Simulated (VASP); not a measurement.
# Cd3N2 in VASP: further runs

The runs below take Cd3N2 through single point, relaxation of cell and atoms, with PBE.

All numbers are computed with VASP 6.6.1; they aren't measurements. Logs are shortened: lines on timing, memory, paths and dates and some standing lists are left out, and cuts for length are marked.

## Step 1: The cell of the first run

The structure is hexagonal, space group P6/mmm (No. 191). The conventional cell has a = 6.723 Å, b = 6.723 Å, c = 3.763 Å, α = 90.00°, β = 90.00°, γ = 120.00°. Within 4.4 Å of Cd (site symmetry mmm) lie 6 Cd at 3.36 to 3.76 Å and 8 N at 3.61 to 4.15 Å. Within 1.5 Å of N (site symmetry 6mm) lie 1 N at 1.11 Å.

The cell was generated, and may not be a known phase.

## Step 2: Single point, PBE

INCAR reads:

```
PREC = Accurate ; ENCUT = 600
EDIFF = 1E-6 ; ISMEAR = 0
SIGMA = 0.1 ; LREAL = F
LASPH = T ; NELM = 120
ALGO = Normal ; ISIF = 2
LWAVE = F ; LCHARG = T
GGA = PE ; LELF = T
LVHAR = T ; NBANDS = 31
GGA_COMPAT = F
```

KPOINTS reads:

```
regular mesh
0
Gamma
  3 3 4
```

POSCAR reads:

```
Cd3N2
1.0
    6.7228058411      0.0000000000      0.0000000000
   -3.3614029206      5.8221206431      0.0000000000
    0.0000000000      0.0000000000      3.7628155568
Cd N
3 2
Direct
    0.5000000000      0.0000000000      0.0000000000
    0.0000000000      0.5000000000      0.0000000000
    0.5000000000      0.5000000000      0.0000000000
    0.0000000000      0.0000000000      0.6468368776
    0.0000000000      0.0000000000      0.3531631224
```

Potentials or basis: VASP PAW PBE potentials, release 64 (Cd, N).

The run is started by

```
> cat potpaw_PBE.64/Cd/POTCAR potpaw_PBE.64/N/POTCAR > POTCAR
> mpirun -np 1 vasp_std > vasp.out
```

OUTCAR:

```text
PREC = Accurate
   ENCUT = 600
   EDIFF = 1E-6
   ISMEAR = 0
   LREAL = F
   LASPH = T
   NELM = 120
   ISIF = 2
   GGA = PE

 ion  position               nearest neighbor table
   1  0.500  0.000  0.000-   2 3.36   2 3.36   3 3.36   3 3.36
   2  0.000  0.500  0.000-   1 3.36   1 3.36   3 3.36   3 3.36
   3  0.500  0.500  0.000-   2 3.36   2 3.36   1 3.36   1 3.36
   4  0.000  0.000  0.647-   5 1.11
   5  0.000  0.000  0.353-   4 1.11

  LATTYP: Found a hexagonal cell.
 ALAT       =     6.7228058411
 C/A-ratio  =     0.5597090926

  Lattice vectors:

 A1 = (   6.7228058411,   0.0000000000,   0.0000000000)
 A2 = (  -3.3614029206,   5.8221206431,   0.0000000000)
 A3 = (   0.0000000000,   0.0000000000,   3.7628155568)

Analysis of symmetry for initial positions (statically):
=====================================================================
 Subroutine PRICEL returns:
 Original cell was already a primitive cell.

 Routine SETGRP: Setting up the symmetry group for a
 hexagonal supercell.

 Subroutine GETGRP returns: Found 24 space group operations
 (whereof 24 operations were pure point group operations)
 out of a pool of 24 trial point group operations.

The static configuration has the point symmetry D_6h.

Analysis of symmetry for dynamics (positions and initial velocities):
=====================================================================
 Subroutine PRICEL returns:
 Original cell was already a primitive cell.

 Routine SETGRP: Setting up the symmetry group for a
 hexagonal supercell.

 Subroutine GETGRP returns: Found 24 space group operations
 (whereof 24 operations were pure point group operations)
 out of a pool of 24 trial point group operations.

The dynamic configuration has the point symmetry D_6h.

 Subroutine INISYM returns: Found 24 space group operations
 (whereof 24 operations are pure point group operations),
 and found     1 'primitive' translations

----------------------------------------------------------------------------------------

                                     Primitive cell

  volume of cell :     147.2803
[... 73 lines left out ...]
   ISPIN  =      1    spin polarized calculation?
   LNONCOLLINEAR =      F non collinear calculations
   LSORBIT =      F    spin-orbit coupling
   LASPH  =      T    aspherical Exc in radial PAW
   ENCUT  =  600.0 eV  44.10 Ry    6.64 a.u.  13.43 13.43  7.52*2*pi/ulx,y,z
   NELM   =    120;   NELMIN=  2; NELMDL= -5     # of ELM steps
   EDIFF  = 0.1E-05   stopping-criterion for ELM
   LREAL  =      F    real-space projection
   EDIFFG = 0.1E-04   stopping-criterion for IOM
   NSW    =      0    number of steps for IOM
   IBRION =     -1    ionic relax: 0-MD 1-quasi-New 2-CG
   NFREE  =      0    steps in history (QN), initial steepest desc. (CG)
   ISIF   =      2    stress and relaxation
   ISYM   =      2    0-nonsym 1-usesym 2-fastsym
   POTIM  = 0.5000    time-step for ionic-motion
   TEBEG  =    0.0;   TEEND  =   0.0 temperature during run
   PSTRESS=    0.0 pullay stress
   NELECT =      46.0000    total number of electrons
   NUPDOWN=      -1.0000    fix difference up-down
   EMIN   =  10.00;   EMAX   =-10.00  energy-range for DOS
   EFERMI =   0.00;   METHOD = LEGACY
   ISMEAR =     0;   SIGMA  =   0.10  broadening in eV -4-tet -1-fermi 0-gaus
   EFERMI_NEDOS =   21; number of points for ismear=-14 and -15
   IALGO  =     38    algorithm
   IMIX   =      4    mixing-type and parameters
     AMIX     =   0.40;   BMIX     =  1.00
     AMIX_MAG =   1.60;   BMIX_MAG =  1.00
  volume/ion in A,a.u.               =      29.46       198.78
  Fermi-wavevector in a.u.,A,eV,Ry     =   1.110740  2.098995 16.786107  1.233744
  Thomas-Fermi vector in A             =   2.247295
   LORBIT       =      0    0 simple, 1 ext, 2 COOP (PROOUT), +10 PAW based schemes
   GGA     = PE    functional components
   LHFCALC =     F    Hartree Fock is set to
   AEXX    =    0.0000 exact exchange contribution
   IVDW    =     0    specifies the selected vdW correction
   LEPSILON=     F    determine dielectric tensor
   LRPA    =     F    only Hartree local field effects (RPA)
 non-spin polarized calculation
 Gauss-broadening in eV      SIGMA  =   0.10
  energy-cutoff  :      600.00
  volume of cell :      147.28
 maximum number of plane-waves:      4941
 NGX is ok and might be reduce to    54
   NGX = 27   NGY = 27   NGZ = 15

 number of electron      46.0000003 magnetization

 Free energy of the ion-electron system (eV)
  ---------------------------------------------------
  ext. energy  EPLUGINS =         0.00000000
  ---------------------------------------------------
  free energy    TOTEN  =       -17.27151307 eV

  energy without entropy =      -17.25621367  energy(sigma->0) =      -17.26386337

 E-fermi :   0.0567     XC(G=0):  -8.0802

 val. band max:       -0.0449871641   @ k =   0.3333   0.0000   0.5000
 cond. band min:       0.0887876114   @ k =   0.3333   0.3333   0.5000
 fundamental gap:      0.1337747754
 Fermi energy:         0.0566912800

 k-point     1 :       0.0000    0.0000    0.0000
  band No.  band energies     occupation
      1     -23.8390      2.00000
      2      -8.5018      2.00000
      3      -8.3890      2.00000
      4      -8.3890      2.00000
      5      -8.3651      2.00000
      6      -8.3021      2.00000
[... 295 lines left out ...]
     30       4.3596      0.00000
     31       5.0356      0.00000

------------------------ aborting loop because EDIFF is reached ----------------------------------------

  FORCE on cell =-STRESS in cart. coord.  units (eV):
  Direction    XX          YY          ZZ          XY          YZ          ZX
  --------------------------------------------------------------------------------------
  -------------------------------------------------------------------------------------
  Total       -0.6022224     -0.6022224      2.6870752      0.0000000     -0.0000000      0.0000000
  in kB       -6.5512291     -6.5512291     29.2311363      0.0000000     -0.0000000      0.0000000
  external PRESSURE =       5.3762260 kB  Pullay stress =       0.0000000 kB

 VOLUME and BASIS-vectors are now :
 -----------------------------------------------------------------------------
  energy-cutoff  :      600.00
  volume of cell :      147.28
      direct lattice vectors                 reciprocal lattice vectors
     6.722805841  0.000000000  0.000000000     0.148747416  0.085879361  0.000000000
    -3.361402921  5.822120643  0.000000000     0.000000000  0.171758722  0.000000000
     0.000000000  0.000000000  3.762815557     0.000000000  0.000000000  0.265758442

 POSITION                                       TOTAL-FORCE (eV/Angst)
 -----------------------------------------------------------------------------------
      3.36140      0.00000      0.00000         0.000000     -0.000000      0.000000
     -1.68070      2.91106      0.00000         0.000000     -0.000000      0.000000
      1.68070      2.91106      0.00000         0.000000     -0.000000      0.000000
      0.00000      0.00000      2.43393         0.000000      0.000000      1.882694
      0.00000      0.00000      1.32889        -0.000000      0.000000     -1.882694
 -----------------------------------------------------------------------------------
    total drift:                                0.000000     -0.000000      0.000000

  FREE ENERGIE OF THE ION-ELECTRON SYSTEM (eV)
  ---------------------------------------------------
  free  energy   TOTEN  =       -17.2715130744 eV

  energy  without entropy=      -17.2562136656  energy(sigma->0) =      -17.26386337
```

It took 46 s on 1 thread of Intel Xeon 8481C, shared host; peak memory 0.29 GiB.

Results:

```
Free energy            : -17.2715 eV
Pressure               : 0.5 GPa
Largest force          : 1.883 eV/Å
Band gap on the k mesh : zero (bands 23 and 24 overlap by 1.22 eV)
```

Forces on the atoms (eV/Å):
```
Cd   0.000  0.000  0.000
Cd   0.000  0.000  0.000
Cd   0.000  0.000  0.000
N    0.000  0.000  1.883
N    0.000  0.000 -1.883
```

Caveat: the k points lie up to 0.42 Å⁻¹ apart, too coarse for converged energies and pressures of a metal; the standard files for N, O and F lose accuracy on very short bonds; forces of over 1 eV/Å act on the atoms, so gaps and moduli don't describe the material at rest.

## Step 3: Relaxation of cell and atoms, PBE

This run uses another cell than the first one, of 19.01 Å³/atom.

INCAR reads:

```
SYSTEM = Cd3N2
  PREC = Accurate
  ENCUT = 600
  EDIFF = 1E-7
  ISMEAR = 0
  SIGMA = 0.15
  LREAL = .False.
  LASPH = .True.
  NELM = 120
  ALGO = Normal
  ISIF = 3
  LWAVE = .False.
  LCHARG = .False.
  GGA = PE
  IBRION = 2
  NSW = 36
  EDIFFG = -0.08
  GGA_COMPAT = .False.
  NELMIN = 4
```

KPOINTS reads:

```
Automatic mesh
0
Gamma
  3 3 3
  0 0 0
```

POSCAR reads:

```
Cd3N2
1.0
    5.1174646900      0.0000000000      0.0000000000
   -2.5587323400      4.4318544200      0.0000000000
    0.0000000000      0.0000000000      4.1912838500
Cd N
3 2
Direct
    0.8258157300      0.1741842700      0.0000000000
    0.8258157300      0.6516314600      0.0000000000
    0.3483685400      0.1741842700      0.0000000000
    0.0000000000      0.0000000000      0.5000000000
    0.6666666700      0.3333333300      0.5000000000
```

Potentials or basis: VASP PAW PBE potentials, release 64 (Cd, N).

The run is started by

```
> cat potpaw_PBE.64/Cd/POTCAR potpaw_PBE.64/N/POTCAR > POTCAR
> mpirun -np 1 vasp_std > vasp.out
```

OUTCAR:

```text
SYSTEM = Cd3N2
   PREC = Accurate
   ENCUT = 600
   EDIFF = 1E-7
   ISMEAR = 0
   LREAL = .False.
   LASPH = .True.
   NELM = 120
   ISIF = 3
   GGA = PE
   IBRION = 2
   NSW = 36
   EDIFFG = -0.08
   NELMIN = 4

 ion  position               nearest neighbor table
   1  0.826  0.174  0.000-   2 2.44   3 2.44   5 2.53   5 2.53   4 2.60   4 2.60   2 2.67   3 2.67

   2  0.826  0.652  0.000-   1 2.44   3 2.44   5 2.53   5 2.53   4 2.60   4 2.60   1 2.67   3 2.67

   3  0.348  0.174  0.000-   2 2.44   1 2.44   5 2.53   5 2.53   4 2.60   4 2.60   2 2.67   1 2.67

   4  0.000  0.000  0.500-   2 2.60   2 2.60   1 2.60   1 2.60   3 2.60   3 2.60
   5  0.667  0.333  0.500-   1 2.53   1 2.53   2 2.53   2 2.53   3 2.53   3 2.53

  LATTYP: Found a hexagonal cell.
 ALAT       =     5.1174646900
 C/A-ratio  =     0.8190156853

[... 280 lines left out ...]
  free  energy   TOTEN  =       -13.5753656819 eV

  energy  without entropy=      -13.5209177286  energy(sigma->0) =      -13.54814171

[... ionic steps 4 to 7 ...]

--------------------------------------- Ionic step        8  -------------------------------------------

 number of electron      45.9999992 magnetization

------------------------ aborting loop because EDIFF is reached ----------------------------------------
[... 73 lines left out ...]
--------------------------------------- Ionic step       10  -------------------------------------------

 number of electron      45.9999991 magnetization

 Free energy of the ion-electron system (eV)
  ---------------------------------------------------
  ext. energy  EPLUGINS =         0.00000000
  ---------------------------------------------------
  free energy    TOTEN  =       -15.08901405 eV

  energy without entropy =      -15.07574759  energy(sigma->0) =      -15.08238082

 E-fermi :   1.3963     XC(G=0):  -9.1617

 val. band max:        1.2426697384   @ k =   0.3333   0.0000   0.0000
 cond. band min:       1.5496339412   @ k =   0.3333   0.0000   0.0000
 fundamental gap:      0.3069642029
 Fermi energy:         1.3962991232

 k-point     1 :       0.0000    0.0000    0.0000
  band No.  band energies     occupation
      1     -13.0880      2.00000
      2     -12.0728      2.00000
      3      -7.5443      2.00000
      4      -7.5443      2.00000
      5      -7.5440      2.00000
      6      -7.4284      2.00000
[... 201 lines left out ...]
  FREE ENERGIE OF THE ION-ELECTRON SYSTEM (eV)
  ---------------------------------------------------
  free  energy   TOTEN  =       -15.0890140527 eV

  energy  without entropy=      -15.0757475903  energy(sigma->0) =      -15.08238082

 reached required accuracy - stopping structural energy minimisation
```

CONTCAR:

```text
Cd3N2
   1.00000000000000
     6.2827493381120059    0.0000000012482818   -0.0000000000000000
    -3.1413746618364220    5.4410205243037968    0.0000000000000000
    -0.0000000000000000    0.0000000000000000    3.0919027397387961
  Cd              N
     3     2
Direct
     0.8330708698377242    0.1669291301544979    0.0000000000000000
     0.8330708698394311    0.6661417396849260    0.0000000000000000
     0.3338582603228520    0.1669291301605690    0.0000000000000000
     0.0000000000000000    0.0000000000000000    0.5000000000000000
     0.6666666699999979    0.3333333300000021    0.5000000000000000

  0.00000000E+00  0.00000000E+00  0.00000000E+00
  0.00000000E+00  0.00000000E+00  0.00000000E+00
  0.00000000E+00  0.00000000E+00  0.00000000E+00
  0.00000000E+00  0.00000000E+00  0.00000000E+00
  0.00000000E+00  0.00000000E+00  0.00000000E+00
```

It took 4.1 min on 1 thread of Intel Xeon 8481C, shared host; peak memory 0.25 GiB.

Results:

```
Free energy                           : -15.0890 eV
Relaxed volume                        : 21.14 Å³/atom
Relaxed cell                          : a = 6.283 Å, b = 6.283 Å, c = 3.092 Å, α = 90.00°, β = 90.00°, γ = 120.00°
Space group after relaxing (to 0.1 Å) : P6/mmm (No. 191)
Energy gained by relaxing             : 1088.3 meV/atom
Ionic steps                           : 10
Pressure after relaxing               : -0.4 GPa
Largest force after relaxing          : 0.045 eV/Å
Band gap on the k mesh                : 0.31 eV
```

Forces in eV/Å, atoms in the order of the input:
```
Cd   0.039 -0.022  0.000
Cd   0.000  0.045  0.000
Cd  -0.039 -0.022  0.000
N    0.000  0.000  0.000
N    0.000  0.000  0.000
```

Stress tensor (GPa, compression positive):
```
-0.48  0.00  0.00
 0.00 -0.48  0.00
 0.00  0.00 -0.26
```

The path:
```
step  energy change (eV)  largest force (eV/Å)  pressure (GPa)  volume (Å³)
   1              0.0000                3.4802           10.63        95.06
   2             -3.7382                2.0308           -3.62       110.84
   3             -3.9276                2.3449           -4.00       113.30
   4             -3.9959                2.8978           -3.59       117.78
   5             -4.0062                2.6549           -3.96       115.71
   6             -5.1765                1.3096           -1.32       109.71
   7             -5.1782                1.2607           -1.07       109.41
   8             -5.4103                0.4251           -0.87       106.93
   9             -5.4410                0.0944           -0.35       105.57
  10             -5.4413                0.0445           -0.40       105.70
```

Final structure:
```
CELL_PARAMETERS angstrom
6.28275 0.00000 0.00000
-3.14137 5.44102 0.00000
0.00000 0.00000 3.09190
ATOMIC_POSITIONS crystal
Cd 0.83307 0.16693 0.00000
Cd 0.83307 0.66614 0.00000
Cd 0.33386 0.16693 0.00000
N 0.00000 0.00000 0.50000
N 0.66667 0.33333 0.50000
```

Levels at points of the mesh, in eV from the valence-band top:
```csv
k point,band 20,band 21,band 22,band 23,band 24,band 25,band 26,band 27
"(0.00, 0.00, 0.00)",-2.77,-2.77,-1.59,-1.07,0.67,2.50,2.50,4.98
```

Caveat: the k points lie up to 0.68 Å⁻¹ apart in the final cell; semilocal functionals underestimate gaps, and a narrow one can read as zero; a cell axis changed by over 15 % at a fixed basis, so the end point is rough; the relaxation stopped at a loose force limit of 0.08 eV/Å, so its end isn't a converged minimum.

The gap in the log of VASP goes by the Fermi energy; the results here count the filled bands.